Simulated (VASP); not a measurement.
Write the native input for VASP 6.6.1 that does the following.

| Property | Result |
| --- | --- |
| Task | single point |
| Functional | LDA |
| Potentials or basis | VASP PAW LDA potentials, release 64 (Mg, O) |
| Cutoff | 520 eV |
| k mesh | 9 × 9 × 1 |
| Occupations | gaussian, width 0.02 eV |
| Spin | no spin polarisation |
| Dipole correction | yes |
| Further INCAR settings | ALGO = Normal; EDIFF = 1e-06; NBANDS = 11; NELMDL = -8 |

The structure of MgO lies in POSCAR:

```
MgO
1.0
    3.2910000000      0.0000000000      0.0000000000
   -1.6455000000      2.8500896038      0.0000000000
    0.0000000000      0.0000000000     28.0000000000
Mg O
1 1
Direct
    0.3333333333      0.6666666667      0.5127500000
    0.6666666667      0.3333333333      0.4872500000
```

The input as run:

INCAR

```
PREC = Accurate
ENCUT = 520
EDIFF = 1E-6
ISMEAR = 0
SIGMA = 0.02
LREAL = False
LASPH = True
NELM = 120
ALGO = Normal
ISIF = 2
LWAVE = False
LCHARG = False
LDIPOL = True
IDIPOL = 3
DIPOL = 0.5 0.5 0.500
NBANDS = 11
GGA_COMPAT = False
NELMDL = -8
```

KPOINTS

```
regular mesh
0
Gamma
  9 9 1
```

Potentials or basis: VASP PAW LDA potentials, release 64 (Mg, O).

The run is started by

```console
$ cat potpaw_LDA.64/Mg/POTCAR potpaw_LDA.64/O/POTCAR > POTCAR
$ mpirun -np 1 vasp_std > vasp.out
```

Results of the run:

- Largest force: 3.718 eV/Å
- Band gap on the k mesh: 1.11 eV

Run time: 47 s on 1 thread of Intel(R) Xeon(R) Platinum 8259CL CPU @ 2.50GHz (Skylake/Cascade Lake), with other jobs on the host, peak memory 0.27 GiB.
